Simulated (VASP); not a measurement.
## AlP: single point with LDA

The system is AlP.

```
CELL_PARAMETERS angstrom
0.00000 2.72550 2.72550
2.72550 0.00000 2.72550
2.72550 2.72550 0.00000
ATOMIC_POSITIONS crystal
P 0.75000 0.75000 0.75000
Al 0.00000 0.00000 0.00000
```

```json
{
  "Program": "VASP 6.6.1",
  "Task": "single point",
  "Functional": "LDA",
  "Potentials or basis": "VASP PAW LDA potentials, release 64 (P, Al)",
  "Cutoff": "400 eV",
  "k mesh": "8 × 8 × 8",
  "Occupations": "fermi-dirac, width 0.05 eV",
  "Spin": "no spin polarisation",
  "Dipole correction": "no",
  "k mesh for the DOS": "12 × 12 × 12",
  "Occupations for the DOS": "tetrahedron",
  "Further INCAR settings": "ALGO = Normal; EDIFF = 1e-06; NBANDS = 11"
}
```

- Valence electrons inside the program's atomic spheres: P 2.61; Al 0.80

Levels at points of the mesh, in eV from the valence-band top:
| k point | band 2 | band 3 | band 4 | band 5 | band 6 | band 7 |
| --- | --- | --- | --- | --- | --- | --- |
| (0.00, 0.00, 0.00) | 0.00 | 0.00 | 0.00 | 3.16 | 4.48 | 4.48 |
| (0.50, 0.00, 0.00) | -5.60 | -0.77 | -0.77 | 2.69 | 4.73 | 4.73 |
| (0.50, 0.50, 0.00) | -5.37 | -2.13 | -2.13 | 1.43 | 2.33 | 10.93 |

Wall time 45 s on 1 thread of Intel Xeon 8259CL, with other jobs on the host, peak memory 0.14 GiB.
